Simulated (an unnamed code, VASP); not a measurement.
**One calculation of Ge, two programs**

INCAR

```
SYSTEM = Ge
ALGO = Normal
EDIFF = 1E-6
ENCUT = 520
ISIF = 2
ISMEAR = -1
LASPH = .True.
LCHARG = .True.
LELF = .True.
LREAL = .False.
LVHAR = .True.
LWAVE = .False.
NBANDS = 21
NELM = 100
PREC = Accurate
SIGMA = 0.03
```

KPOINTS

```
k-points
0
Gamma
  10 10 10
  0 0 0
```

File POSCAR:

```
Ge
1.0
    0.0000000000      2.8147752533      2.8147752533
    2.8147752533      0.0000000000      2.8147752533
    2.8147752533      2.8147752533      0.0000000000
Ge
2
Direct
    0.5000000000      0.5000000000      0.5000000000
    0.7500000000      0.7500000000      0.7500000000
```

Input for the unnamed code:

```yaml
crystal:
  lattice:
    - [0.0, 2.8147752533, 2.8147752533]
    - [2.8147752533, 0.0, 2.8147752533]
    - [2.8147752533, 2.8147752533, 0.0]
  atoms:
    - { symbol: Ge, position: [0.5, 0.5, 0.5] }
    - { symbol: Ge, position: [0.75, 0.75, 0.75] }
hamiltonian:
  xc: lda
  pseudopotentials:
    kind: paw
    paw:
      Ge: "pseudopotentials/Ge.paw"
basis:
  ecutwfc: 420
  fft_grid_basis: typed
kpoints:
  mp_grid: { grid: [10, 10, 10], shift: [0, 0, 0] }
magnetization:
  spin_polarized: false
scf:
  occupations: { method: fermi_dirac, width: 0.03 }
  lower_state_search: "off"
output:
  stress: true
  write_density: true
  write_potential: true
  elf: true
  volumetric_format: npy
```

Alike in both runs: task single point; functional LDA; k mesh 10 × 10 × 10; occupations fermi-dirac, width 0.03 eV; no spin polarisation.

```csv
,VASP,unnamed code
version,VASP 6.6.1,unnamed code
potentials or method,"VASP PAW LDA potentials, release 64 (Ge_d), cutoff 520 eV","plane waves (420 eV) with PAW, scalar-relativistic"
valence electrons in the cell,28,28
```

|  | VASP | unnamed code | unnamed code less VASP |
| --- | --- | --- | --- |
| pressure (GPa) | -0.1 | -0.3 | -0.21 |

LDA's correlation is that of Perdew and Zunger in VASP and of Perdew and Wang (1992) in the unnamed code.

Time and hardware:

|  | unnamed code | VASP |
| --- | --- | --- |
| wall time | 1.6 s | not given |
| run on | 2 threads | 1 core |
| processor | Arm Neoverse V1 | Intel Xeon 8259CL |
| launch command | `dft run input.yaml --threads 2 --pin off --max-ram 5120MiB --backend cpu --events-out ev --progress --plain --runs-dir out` | `mpirun -np 1 vasp_std > vasp.out` |

Each time is that of a single run on a shared host, so it is rough. A time includes anything else that the run computed. The unnamed code was a development build. These times show the scale of the cost.
